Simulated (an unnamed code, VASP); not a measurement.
Two plane-wave programs on LiTaO3

```xyz
10
Lattice="2.5698 1.4837 4.5904 -2.5698 1.4837 4.5904 0.0000 -2.9674 4.5904" Properties=species:S:1:pos:R:3 pbc="T T T"
Li    0.0000    0.0000    9.8074
Li    0.0000    0.0000    2.9218
Ta    0.0000    0.0000   -0.0646
Ta    0.0000    0.0000    6.8210
O    -0.6359    1.4367    8.1568
O     1.5622   -0.1676    8.1568
O    -0.9262   -1.2691    8.1568
O    -1.6436    0.2146    5.8616
O     0.6359   -1.5307    5.8616
O     1.0077    1.3161    5.8616
```

Alike in both runs: functional PBEsol; k mesh 6 × 6 × 6; occupations gaussian, width 0.02 eV; no spin polarisation.

The unnamed code relaxed the structure, and its values are those at the end. VASP's run is a single point on that final structure, the one shown.

```csv
,VASP,unnamed code
version,VASP 6.6.1,unnamed code
potentials or method,"VASP PAW PBE potentials, release 64 (Li_sv, Ta_pv, O)","scalar-relativistic, plane waves, PAW"
plane-wave cutoff (eV),750,420
valence electrons in the cell,64,68
```

```csv
,VASP,unnamed code,unnamed code less VASP
gap on the k mesh at the Fermi level (eV),3.76,3.80,+0.036
least direct gap on the mesh (eV),3.78,3.82,+0.035
pressure (GPa),0.7,0.0,-0.66
rms of the force components (eV/Å),0.043,0.000,-0.0431
```

VASP's potentials were made for PBE, not for PBEsol. The functional is the same, so the differences come from potentials, cutoffs and numerics. VASP's potentials hold 64 valence electrons a cell and the unnamed code's 68, so a difference there can come from the potentials and not from the codes.

Spin-orbit coupling is off throughout.

How long it took:

- unnamed code: 76 s of wall time on 2 threads of an Arm Neoverse V2, started by `dft run input.yaml --threads 2 --pin off --max-ram 5120MiB --backend cpu --events-out ev --progress --plain --runs-dir out`.

Each time is that of a single run on a shared host, so it is rough. The unnamed code's time covers its whole relaxation, of 12 steps. The unnamed code was a development build. These times show the scale of the cost.
